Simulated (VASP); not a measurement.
# InAs (R3m) in VASP: single point with r2SCAN

Aim: the single point of InAs with r2SCAN.

All numbers are computed with VASP 6.6.1; they aren't measurements. Logs are shortened: lines on timing, memory, paths and dates and some standing lists are left out, and cuts for length are marked.

## (1) The cell of the first run

It takes space group R3m (No. 160, trigonal). Conventional cell: a = 4.147 Å, b = 4.147 Å, c = 10.841 Å, α = 90.00°, β = 90.00°, γ = 120.00°. In (site symmetry 3m) has 4 As at 2.59 to 2.63 Å within 3.4 Å. Within 3.4 Å of As (site symmetry 3m) lie 4 In at 2.59 to 2.63 Å.

## (2) Single point, r2SCAN (epitaxial 111 strain -4.0%)

POSCAR reads:

```
InAs
1.0
    0.1313846182      3.0637914724      3.0637914724
    3.0637914724      0.1313846182      3.0637914724
    3.0637914724      3.0637914724      0.1313846182
In As
1 1
Direct
    0.0036973268      0.0036973268      0.0036973268
    0.2463026732      0.2463026732      0.2463026732
```

INCAR.step1 reads:

```
SYSTEM = InAs
ALGO = Normal
EDIFF = 1E-5
ENCUT = 560
GGA = PE
GGA_COMPAT = .FALSE.
ISMEAR = -1
LASPH = .TRUE.
LCHARG = .FALSE.
LREAL = .FALSE.
LWAVE = .TRUE.
NBANDS = 21
NELM = 120
PREC = Accurate
SIGMA = 0.02
```

INCAR.step2 reads:

```
SYSTEM = InAs
ALGO = Normal
EDIFF = 1E-6
ENCUT = 560
GGA_COMPAT = .FALSE.
ISIF = 2
ISMEAR = -1
ISTART = 1
LASPH = .TRUE.
LCHARG = .FALSE.
LMIXTAU = .TRUE.
LREAL = .FALSE.
LWAVE = .FALSE.
METAGGA = R2SCAN
NBANDS = 21
NELM = 120
PREC = Accurate
SIGMA = 0.02
```

KPOINTS reads:

```
k-points
0
G
  8 8 8
  0 0 0
```

Potentials or basis: VASP PAW PBE potentials, release 64 (In_d, As_d).

Command:

```console
cat potpaw_PBE.64/In_d/POTCAR potpaw_PBE.64/As_d/POTCAR > POTCAR
cp INCAR.step1 INCAR
mpirun -np 1 vasp_std > vasp.out
cp INCAR.step2 INCAR
mpirun -np 1 vasp_std > vasp.out
```

OUTCAR:

```text
SYSTEM = InAs
   EDIFF = 1E-6
   ENCUT = 560
   ISIF = 2
   ISMEAR = -1
   ISTART = 1
   LASPH = .TRUE.
   LREAL = .FALSE.
   METAGGA = R2SCAN
   NELM = 120
   PREC = Accurate

 ion  position               nearest neighbor table
   1  0.004  0.004  0.004-   2 2.59   2 2.59   2 2.59   2 2.63
   2  0.246  0.246  0.246-   1 2.59   1 2.59   1 2.59   1 2.63

  LATTYP: Found a trigonal (rhomboedric) cell.
 ALAT       =     4.3348469743
 COS(alpha) =     0.5423843062

  Lattice vectors:

 A1 = (   0.1313846182,   3.0637914724,   3.0637914724)
 A2 = (   3.0637914724,   0.1313846182,   3.0637914724)
 A3 = (   3.0637914724,   3.0637914724,   0.1313846182)

Analysis of symmetry for initial positions (statically):
=====================================================================
 Subroutine PRICEL returns:
 Original cell was already a primitive cell.

 Routine SETGRP: Setting up the symmetry group for a
 trigonal (rhombohedral) supercell.

 Subroutine GETGRP returns: Found  6 space group operations
 (whereof  6 operations were pure point group operations)
 out of a pool of 12 trial point group operations.

The static configuration has the point symmetry C_3v.

Analysis of symmetry for dynamics (positions and initial velocities):
=====================================================================
 Subroutine PRICEL returns:
 Original cell was already a primitive cell.

 Routine SETGRP: Setting up the symmetry group for a
 trigonal (rhombohedral) supercell.

 Subroutine GETGRP returns: Found  6 space group operations
 (whereof  6 operations were pure point group operations)
 out of a pool of 12 trial point group operations.

The dynamic configuration has the point symmetry C_3v.

 Subroutine INISYM returns: Found  6 space group operations
 (whereof  6 operations are pure point group operations),
 and found     1 'primitive' translations

----------------------------------------------------------------------------------------

                                     Primitive cell

  volume of cell :      53.8209

  direct lattice vectors                    reciprocal lattice vectors
     0.131384618  3.063791472  3.063791472    -0.174087613  0.166929186  0.166929186
     3.063791472  0.131384618  3.063791472     0.166929186 -0.174087613  0.166929186
     3.063791472  3.063791472  0.131384618     0.166929186  0.166929186 -0.174087613

  length of vectors
     4.334846974  4.334846974  4.334846974     0.293320991  0.293320991  0.293320991

  position of ions in fractional coordinates (direct lattice)
     0.003697327  0.003697327  0.003697327
     0.246302673  0.246302673  0.246302673

  ion indices of the primitive-cell ions
   primitive index   ion index
                 1           1
                 2           2

----------------------------------------------------------------------------------------

 KPOINTS: k-points

Automatic generation of k-mesh.
 Grid dimensions read from file:
 generate k-points for:    8    8    8

 Generating k-lattice:

  Cartesian coordinates                     Fractional coordinates (reciprocal lattice)
    -0.021760952  0.020866148  0.020866148     0.125000000  0.000000000 -0.000000000
     0.020866148 -0.021760952  0.020866148     0.000000000  0.125000000 -0.000000000
     0.020866148  0.020866148 -0.021760952     0.000000000  0.000000000  0.125000000

  Length of vectors
     0.036665124  0.036665124  0.036665124

  Shift w.r.t. Gamma in fractional coordinates (k-lattice)
     0.000000000  0.000000000  0.000000000

 Subroutine IBZKPT returns following result:
 ===========================================

 Found     65 irreducible k-points:

 Following reciprocal coordinates:
            Coordinates               Weight
  0.000000  0.000000  0.000000      1.000000
  0.125000  0.000000 -0.000000      6.000000
  0.250000  0.000000 -0.000000      6.000000
  0.375000  0.000000  0.000000      6.000000
  0.500000  0.000000 -0.000000      3.000000
  0.125000  0.125000  0.000000      6.000000
[... 16 lines left out ...]
  0.250000  0.125000  0.125000      6.000000
  0.375000  0.125000  0.125000      6.000000
 [... further k-points ...]
   k-points           NKPTS =     65   k-points in BZ     NKDIM =     65   number of bands    NBANDS=     21
   number of dos      NEDOS =    301   number of ions     NIONS =      2
   total plane-waves  NPLWV =  46656
   dimension x,y,z NGX =    36 NGY =   36 NGZ =   36
   dimension x,y,z NGXF=    72 NGYF=   72 NGZF=   72
   ions per type =               1   1
   NGX,Y,Z   is equivalent  to a cutoff of  13.81, 13.81, 13.81 a.u.
   NGXF,Y,Z  is equivalent  to a cutoff of  27.61, 27.61, 27.61 a.u.
 SYSTEM =  InAs
   PREC   = accura    normal or accurate (medium, high low for compatibility)
   ISTART =      1    job   : 0-new  1-cont  2-samecut
   ICHARG =      0    charge: 1-file 2-atom 10-const
   ISPIN  =      1    spin polarized calculation?
   LNONCOLLINEAR =      F non collinear calculations
   LSORBIT =      F    spin-orbit coupling
   LASPH  =      T    aspherical Exc in radial PAW
   ENCUT  =  560.0 eV  41.16 Ry    6.42 a.u.   8.36  8.36  8.36*2*pi/ulx,y,z
   NELM   =    120;   NELMIN=  2; NELMDL=  0     # of ELM steps
   EDIFF  = 0.1E-05   stopping-criterion for ELM
   LREAL  =      F    real-space projection
   EDIFFG = 0.1E-04   stopping-criterion for IOM
   NSW    =      0    number of steps for IOM
   IBRION =     -1    ionic relax: 0-MD 1-quasi-New 2-CG
   NFREE  =      0    steps in history (QN), initial steepest desc. (CG)
   ISIF   =      2    stress and relaxation
   ISYM   =      2    0-nonsym 1-usesym 2-fastsym
   POTIM  = 0.5000    time-step for ionic-motion
   TEBEG  =    0.0;   TEEND  =   0.0 temperature during run
   PSTRESS=    0.0 pullay stress
   NELECT =      28.0000    total number of electrons
   NUPDOWN=      -1.0000    fix difference up-down
   EMIN   =  10.00;   EMAX   =-10.00  energy-range for DOS
   EFERMI =   0.00;   METHOD = LEGACY
   ISMEAR =    -1;   SIGMA  =   0.02  broadening in eV -4-tet -1-fermi 0-gaus
   EFERMI_NEDOS =   21; number of points for ismear=-14 and -15
   IALGO  =     38    algorithm
   IMIX   =      4    mixing-type and parameters
     AMIX     =   0.40;   BMIX     =  1.00
     AMIX_MAG =   1.60;   BMIX_MAG =  1.00
  volume/ion in A,a.u.               =      26.91       181.60
  Fermi-wavevector in a.u.,A,eV,Ry     =   1.316671  2.488147 23.587350  1.733621
  Thomas-Fermi vector in A             =   2.446766
   LORBIT       =      0    0 simple, 1 ext, 2 COOP (PROOUT), +10 PAW based schemes
   METAGGA = R2SCAN    functional components
   LHFCALC =     F    Hartree Fock is set to
   AEXX    =    0.0000 exact exchange contribution
   IVDW    =     0    specifies the selected vdW correction
   LEPSILON=     F    determine dielectric tensor
   LRPA    =     F    only Hartree local field effects (RPA)
 non-spin polarized calculation
  energy-cutoff  :      560.00
  volume of cell :       53.82
 maximum number of plane-waves:      1633
 NGX is ok and might be reduce to    36
   NGX = 17   NGY = 17   NGZ = 17

 number of electron      28.0000002 magnetization

 Free energy of the ion-electron system (eV)
  ---------------------------------------------------
  ext. energy  EPLUGINS =         0.00000000
  ---------------------------------------------------
  free energy    TOTEN  =       -38.01197521 eV

  energy without entropy =      -38.01192071  energy(sigma->0) =      -38.01194796

 E-fermi :   4.1258     XC(G=0): -10.2371

 val. band max:        4.0658894850   @ k =   0.0000   0.0000   0.0000
 cond. band min:       4.1708487109   @ k =   0.0000   0.0000   0.0000
 fundamental gap:      0.1049592258
 Fermi energy:         4.1258171603

 k-point     1 :       0.0000    0.0000    0.0000
  band No.  band energies     occupation
      1     -31.8320      2.00000
      2     -31.8242      2.00000
      3     -31.8242      2.00000
      4     -31.8066      2.00000
      5     -31.8066      2.00000
      6     -11.0253      2.00000
[... 13 lines left out ...]
     20      14.2042      0.00000
     21      14.2042      0.00000

 k-point     2 :       0.1250    0.0000   -0.0000
  band No.  band energies     occupation
      1     -31.8320      2.00000
      2     -31.8242      2.00000
      3     -31.8242      2.00000
      4     -31.8066      2.00000
      5     -31.8065      2.00000
      6     -11.0529      2.00000
[... 13 lines left out ...]
     20      13.2038      0.00000
     21      13.3751      0.00000

 k-point     3 :       0.2500    0.0000   -0.0000
  band No.  band energies     occupation
      1     -31.8319      2.00000
      2     -31.8242      2.00000
      3     -31.8242      2.00000
      4     -31.8066      2.00000
      5     -31.8062      2.00000
      6     -11.1137      2.00000
[... 13 lines left out ...]
     20      12.8621      0.00000
     21      13.3404      0.00000

 k-point     4 :       0.3750    0.0000    0.0000
  band No.  band energies     occupation
      1     -31.8317      2.00000
      2     -31.8242      2.00000
      3     -31.8241      2.00000
      4     -31.8066      2.00000
      5     -31.8060      2.00000
      6     -11.1682      2.00000
[... 13 lines left out ...]
     20      13.7832      0.00000
     21      14.6170      0.00000

 k-point     5 :       0.5000    0.0000   -0.0000
  band No.  band energies     occupation
      1     -31.8317      2.00000
      2     -31.8242      2.00000
      3     -31.8241      2.00000
      4     -31.8065      2.00000
      5     -31.8058      2.00000
      6     -11.1893      2.00000
[... 13 lines left out ...]
     20      14.6056      0.00000
     21      16.1689      0.00000

 k-point     6 :       0.1250    0.1250    0.0000
  band No.  band energies     occupation
      1     -31.8320      2.00000
      2     -31.8242      2.00000
      3     -31.8241      2.00000
      4     -31.8066      2.00000
      5     -31.8065      2.00000
      6     -11.0651      2.00000
[... 13 lines left out ...]
     20      13.4034      0.00000
     21      14.3749      0.00000

 k-point     7 :       0.2500    0.1250    0.0000
  band No.  band energies     occupation
      1     -31.8319      2.00000
      2     -31.8243      2.00000
      3     -31.8241      2.00000
      4     -31.8066      2.00000
      5     -31.8063      2.00000
      6     -11.1120      2.00000
[... 13 lines left out ...]
     20      13.9477      0.00000
     21      14.2900      0.00000
[... 291 lines left out ...]
      1     -31.8317      2.00000
      2     -31.8243      2.00000
      3     -31.8239      2.00000
      4     -31.8064      2.00000
      5     -31.8059      2.00000
      6     -11.2244      2.00000
[... 13 lines left out ...]
     20      14.4917      0.00000
     21      17.3908      0.00000

 k-point    21 :       0.5000    0.5000    0.0000
  band No.  band energies     occupation
      1     -31.8318      2.00000
      2     -31.8244      2.00000
      3     -31.8238      2.00000
      4     -31.8067      2.00000
      5     -31.8057      2.00000
      6     -11.2438      2.00000
[... 13 lines left out ...]
     20      16.0807      0.00000
     21      16.3979      0.00000

 k-point    22 :       0.1250    0.1250    0.1250
  band No.  band energies     occupation
      1     -31.8321      2.00000
      2     -31.8242      2.00000
      3     -31.8242      2.00000
      4     -31.8066      2.00000
      5     -31.8066      2.00000
      6     -11.0409      2.00000
[... 13 lines left out ...]
     20      13.4263      0.00000
     21      13.4263      0.00000

 k-point    23 :       0.2500    0.1250    0.1250
  band No.  band energies     occupation
      1     -31.8320      2.00000
      2     -31.8242      2.00000
      3     -31.8241      2.00000
      4     -31.8066      2.00000
      5     -31.8065      2.00000
      6     -11.0792      2.00000
[... 13 lines left out ...]
     20      12.9832      0.00000
     21      14.0095      0.00000

 k-point    24 :       0.3750    0.1250    0.1250
  band No.  band energies     occupation
      1     -31.8319      2.00000
      2     -31.8241      2.00000
      3     -31.8241      2.00000
      4     -31.8066      2.00000
      5     -31.8063      2.00000
      6     -11.1364      2.00000
[... 13 lines left out ...]
     20      13.1825      0.00000
     21      14.3850      0.00000

 [... further k-points ...]

------------------------ aborting loop because EDIFF is reached ----------------------------------------

  FORCE on cell =-STRESS in cart. coord.  units (eV):
  Direction    XX          YY          ZZ          XY          YZ          ZX
  --------------------------------------------------------------------------------------
  -------------------------------------------------------------------------------------
  Total        1.2401466      1.2401466      1.2401466     -0.6223468     -0.6223468     -0.6223468
  in kB       36.9175150     36.9175150     36.9175150    -18.5264370    -18.5264370    -18.5264370
  external PRESSURE =      36.9175150 kB  Pullay stress =       0.0000000 kB

 VOLUME and BASIS-vectors are now :
 -----------------------------------------------------------------------------
  energy-cutoff  :      560.00
  volume of cell :       53.82
      direct lattice vectors                 reciprocal lattice vectors
     0.131384618  3.063791472  3.063791472    -0.174087613  0.166929186  0.166929186
     3.063791472  0.131384618  3.063791472     0.166929186 -0.174087613  0.166929186
     3.063791472  3.063791472  0.131384618     0.166929186  0.166929186 -0.174087613

 POSITION                                       TOTAL-FORCE (eV/Angst)
 -----------------------------------------------------------------------------------
      0.02314      0.02314      0.02314         0.001250      0.001250      0.001250
      1.54160      1.54160      1.54160        -0.001250     -0.001250     -0.001250
 -----------------------------------------------------------------------------------
    total drift:                                0.000563      0.000563      0.000563

  FREE ENERGIE OF THE ION-ELECTRON SYSTEM (eV)
  ---------------------------------------------------
  free  energy   TOTEN  =       -38.0119752133 eV

  energy  without entropy=      -38.0119207130  energy(sigma->0) =      -38.01194796
```

Run time: 2.8 min. Hardware: 1 thread of Intel Xeon Platinum 8488C (Sapphire Rapids), shared host; peak memory 0.27 GiB.

What came out:

```
Free energy            : -38.0120 eV
Pressure               : 3.7 GPa
Band gap on the k mesh : 0.10 eV
```

Forces on the atoms (eV/Å):
```
In   0.001  0.001  0.001
As  -0.001 -0.001 -0.001
```

Caveat: the cell differs from its parent crystal (epitaxial 111 strain -4.0%); the cell stands under pressure; semilocal functionals underestimate gaps, and a narrow one can read as zero; the PAW data sets were made with another functional, which shifts forces and pressure a little; spin-orbit coupling is left out, which moves the levels of the heavy elements.
